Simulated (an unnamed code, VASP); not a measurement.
# Two plane-wave programs on Sr2Si4Bi

```
Sr Si Bi
1.0
     5.42306    0.00000    0.00000
     0.00000    5.42306    0.00000
     0.00000    0.00000    6.50024
Sr Si Bi
2 4 1
Direct
  0.00000 0.00000 0.00000
  0.50000 0.50000 0.00000
  0.00000 0.50000 0.31710
  0.50000 0.00000 0.31710
  0.00000 0.50000 0.68290
  0.50000 0.00000 0.68290
  0.00000 0.00000 0.50000
```

Alike in both runs: functional PBE; k mesh 4 × 4 × 4; occupations gaussian, width 0.1 eV; no spin polarisation.

The unnamed code relaxed the structure, and its values are those at the end. VASP's run is a single point on that final structure, the one shown.

```csv
,VASP,unnamed code
version,VASP 6.6.1,unnamed code
potentials or method,"VASP PAW PBE potentials, release 64 (Sr_sv, Si, Bi_d)","scalar-relativistic, plane waves, PAW"
plane-wave cutoff (eV),520,420
valence electrons in the cell,51,51
```

The unnamed code gave:

| Quantity | Value |
| --- | --- |
| gap on the k mesh at the Fermi level (eV) | none |
| pressure (GPa) | 0.0 |
| rms of the force components (eV/Å) | 0.000 |

**Question.** Estimate VASP's values.

**Answer.** gap on the k mesh at the Fermi level (eV): none; pressure (GPa): 0.0; rms of the force components (eV/Å): 0.004.

A gap of «none» marks a metal or a gap that the smearing closes.

Spin-orbit coupling is off throughout.

Cost of the runs:

|  | unnamed code | VASP |
| --- | --- | --- |
| wall time | 161 s | not given |
| run on | 1 thread | 1 core |
| processor | AMD EPYC 7R43 (Zen 3) | virtual AMD Turin |
| launch command | `dft run input.yaml --threads 1 --pin off --max-ram 2560MiB --backend cpu --events-out ev --progress --plain --runs-dir out` | `mpirun -np 1 vasp_std > vasp.out` |

Each run was timed once on a host shared with other jobs, which can slow it. The unnamed code's time covers its whole relaxation, of 21 steps. The unnamed code was a development build.
